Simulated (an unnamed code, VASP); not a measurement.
## Two plane-wave programs on HC

The input INCAR:

```
SYSTEM = HC
PREC = Accurate
ENCUT = 1000
EDIFF = 1E-6
ISMEAR = 0
SIGMA = 0.01
LREAL = .False.
LASPH = .True.
NELM = 120
ALGO = Normal
ISIF = 2
LWAVE = .False.
LCHARG = .False.
GGA = PE
IVDW = 12
NBANDS = 13
GGA_COMPAT = .False.
NELMDL = -8
```

KPOINTS

```
Automatic mesh
0
Gamma
  1 1 1
  0 0 0
```

POSCAR

```
HC
1.0
   12.0000000000      0.0000000000      0.0000000000
    0.0000000000     12.5000000000      0.0000000000
    0.0000000000      0.0000000000     13.0000000000
C H
2 2
Direct
    0.5000000000      0.5000000000      0.5463979933
    0.5000000000      0.5000000000      0.4536020067
    0.5000000000      0.5000000000      0.3712640089
    0.5000000000      0.5000000000      0.6287359911
```

Input for the unnamed code:

```yaml
crystal:
  lattice:
    - [12.0, 0.0, 0.0]
    - [0.0, 12.5, 0.0]
    - [0.0, 0.0, 13.0]
  atoms:
    - { symbol: C, position: [0.5, 0.5, 0.5463979933] }
    - { symbol: C, position: [0.5, 0.5, 0.4536020067] }
    - { symbol: H, position: [0.5, 0.5, 0.3712640089] }
    - { symbol: H, position: [0.5, 0.5, 0.6287359911] }
scf:
  occupations: { method: fixed }
output:
  forces: true
hamiltonian:
  xc: pbe
  dispersion: d3bj
kpoints:
  mp_grid: { grid: [1, 1, 1] }
```

Alike in both runs: task single point; functional PBE; dispersion D3(BJ); k mesh 1 × 1 × 1; no spin polarisation.

|  | VASP | unnamed code |
| --- | --- | --- |
| version | VASP 6.6.1 | unnamed code |
| potentials or method | VASP PAW PBE potentials, release 64 (C_h, H_h) | scalar-relativistic, plane waves, PAW |
| plane-wave cutoff (eV) | 1000 | 420 |
| occupations | gaussian, width 0.01 eV | fixed |
| valence electrons in the cell | 10 | 10 |

|  | VASP | unnamed code | unnamed code less VASP |
| --- | --- | --- | --- |
| rms of the force components (eV/Å) | 0.007 | 0.001 | -0.0061 |

Atom by atom the forces differ by 0.006 eV/Å (rms over components).

Time and hardware:

- unnamed code: 0.88 s of wall time on 8 threads of an Arm Neoverse V2, started by `dft run input.yaml --threads 8 --pin off --max-ram 12288MiB --backend cpu --events-out ev --progress --plain --runs-dir out`.

Each time is that of a single run on a host shared with other jobs, which can slow it. A run may also have computed things that aren't shown. The unnamed code was a development build.
